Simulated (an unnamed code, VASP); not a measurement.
## One calculation of ScAlSbP3, two programs

```
Sc Al Sb P
1.0
     4.86858    0.00000    0.00000
     0.00000    3.48724    4.20856
     0.00000   -3.48724    4.20856
Sc Al Sb P
1 1 1 3
Cartesian
  0.0000 0.0000 2.0652
  0.0000 0.0000 6.7737
  2.4343 0.0000 8.0931
  0.0000 0.0000 4.5286
  2.4343 -1.1389 1.9593
  2.4343 1.1389 1.9593
```

Alike in both runs: functional PBE; k mesh 8 × 8 × 8; occupations gaussian, width 0.1 eV; no spin polarisation.

The unnamed code relaxed the structure, and its values are those at the end. VASP's run is a single point on that final structure, the one shown.

|  | VASP | unnamed code |
| --- | --- | --- |
| version | VASP 6.6.1 | unnamed code |
| potentials or method | VASP PAW PBE potentials, release 64 (Sc_sv, Al, Sb, P) | scalar-relativistic, plane waves, PAW |
| plane-wave cutoff (eV) | 520 | 420 |
| valence electrons in the cell | 34 | 44 |

The unnamed code gave:

| Property | Result |
| --- | --- |
| gap on the k mesh at the Fermi level (eV) | none |
| pressure (GPa) | 0.0 |
| rms of the force components (eV/Å) | 0.003 |

Q: What did VASP give for the same quantities?

A: gap on the k mesh at the Fermi level (eV): none; pressure (GPa): 0.1; rms of the force components (eV/Å): 0.012.

A gap of «none» marks a metal or a gap that the smearing closes. VASP's potentials hold 34 valence electrons a cell and the unnamed code's 44, so a difference there can come from the potentials and not from the codes.

Neither program's run includes spin-orbit coupling.

How long it took:

|  | unnamed code | VASP |
| --- | --- | --- |
| wall time | 156 s | not given |
| run on | 1 thread | 1 core |
| processor | Intel Xeon 6975P-C (Granite Rapids) | Intel Xeon 8259CL |
| launch command | `dft run input.yaml --threads 1 --pin off --max-ram 2560MiB --backend cpu --events-out ev --progress --plain --runs-dir out` | `mpirun -np 1 vasp_std > vasp.out` |

Each run was timed once on a host shared with other jobs, which can slow it. The unnamed code's time covers its whole relaxation, of 7 steps. The unnamed code was a development build.
